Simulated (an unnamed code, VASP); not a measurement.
**Two plane-wave programs on AlN**

```xyz
8
Lattice="-3.1302 0.0000 0.0000 -1.5651 -2.7109 0.0000 -0.3130 0.0000 10.0360" Properties=species:S:1:pos:R:3 pbc="T T T"
Al   -1.5651   -0.9036    9.0787
Al   -1.5651   -0.9036    4.0607
Al   -3.1302   -1.8072    1.5517
Al   -3.1302   -1.8072    6.5697
N    -1.5651   -0.9036    0.9573
N    -1.5651   -0.9036    5.9753
N    -3.1302   -1.8072    3.4663
N    -3.1302   -1.8072    8.4843
```

Alike in both runs: task single point; functional PBE; k mesh 8 × 8 × 3; occupations gaussian, width 0.05 eV; no spin polarisation.

```csv
,VASP,unnamed code
version,VASP 6.6.1,unnamed code
potentials or method,"VASP PAW PBE potentials, release 64 (Al, N)","scalar-relativistic, plane waves, PAW"
plane-wave cutoff (eV),520,420
valence electrons in the cell,32,32
```

```tsv
	VASP	unnamed code	unnamed code less VASP
gap on the k mesh at the Fermi level (eV)	3.91	3.90	-0.009
least direct gap on the mesh (eV)	3.91	3.90	-0.009
pressure (GPa)	-0.4	-0.2	+0.27
traceless stress, the component that is largest in VASP (GPa)	3.14	3.12	-0.019
rms of the force components (eV/Å)	0.174	0.173	-0.0007
```

Atom by atom the forces differ by 0.001 eV/Å (rms over components).

How long it took:

|  | VASP | unnamed code |
| --- | --- | --- |
| wall time | not given | 3.6 s |
| run on | 1 core | 2 threads |
| processor | Intel Xeon 8259CL | Intel Xeon Platinum 8581C (Emerald Rapids) |
| launch command | `mpirun -np 1 vasp_std > vasp.out` | `dft run input.yaml --threads 2 --pin off --max-ram 5120MiB --backend cpu --events-out ev --progress --plain --runs-dir out` |

Each time is that of a single run on a host shared with other jobs, which can slow it. A run may also have computed things that aren't shown. The unnamed code was a development build.
